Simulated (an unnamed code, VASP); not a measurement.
# B2Ru3: VASP beside the unnamed code

```xyz
5
Lattice="2.9136 0.0000 0.0000 -1.4568 2.5233 0.0000 0.0000 0.0000 7.5414" Properties=species:S:1:pos:R:3 pbc="T T T"
B     1.4568    0.8411    6.1205
B     0.0000    1.6822    1.4209
Ru    1.4568    0.8411    2.7035
Ru    0.0000    1.6822    4.8379
Ru    0.0000    0.0000    0.0000
```

Change from the starting cell: species swapped into the Ga3Ni2 type (P-3m1, No. 164).

Alike in both runs: functional PBE; k mesh 12 × 12 × 6; occupations gaussian, width 0.1 eV; no spin polarisation.

The unnamed code relaxed the structure, and its values are those at the end. VASP's run is a single point on that final structure, the one shown.

|  | VASP | unnamed code |
| --- | --- | --- |
| version | VASP 6.6.1 | unnamed code |
| potentials or method | VASP PAW PBE potentials, release 64 (B, Ru_pv) | scalar-relativistic, plane waves, PAW |
| plane-wave cutoff (eV) | 520 | 420 |
| valence electrons in the cell | 48 | 54 |

The unnamed code gave:

```
gap on the k mesh at the Fermi level (eV) : none
pressure (GPa)                            : 0.0
rms of the force components (eV/Å)        : 0.000
```

Q: What did VASP give for the same quantities?

A: gap on the k mesh at the Fermi level (eV): none; pressure (GPa): 0.1; rms of the force components (eV/Å): 0.011.

A gap of «none» marks a metal or a gap that the smearing closes. With one functional, cell and mesh, what is left measures potentials, basis and numerics. VASP's potentials hold 48 valence electrons a cell and the unnamed code's 54, so a difference there can come from the potentials and not from the codes.

How long it took:

|  | VASP | unnamed code |
| --- | --- | --- |
| wall time | not given | 126 s |
| run on | 1 core | 1 thread |
| processor | Intel Xeon 8259CL | Intel Xeon at 2.7 GHz |
| launch command | `mpirun -np 1 vasp_std > vasp.out` | `dft run input.yaml --threads 1 --pin off --max-ram 2560MiB --backend cpu --events-out ev --progress --plain --runs-dir out` |

Each time is that of a single run on a shared host, so it is rough. The unnamed code's time covers its whole relaxation, of 7 steps. The unnamed code was a development build. These times show the scale of the cost.
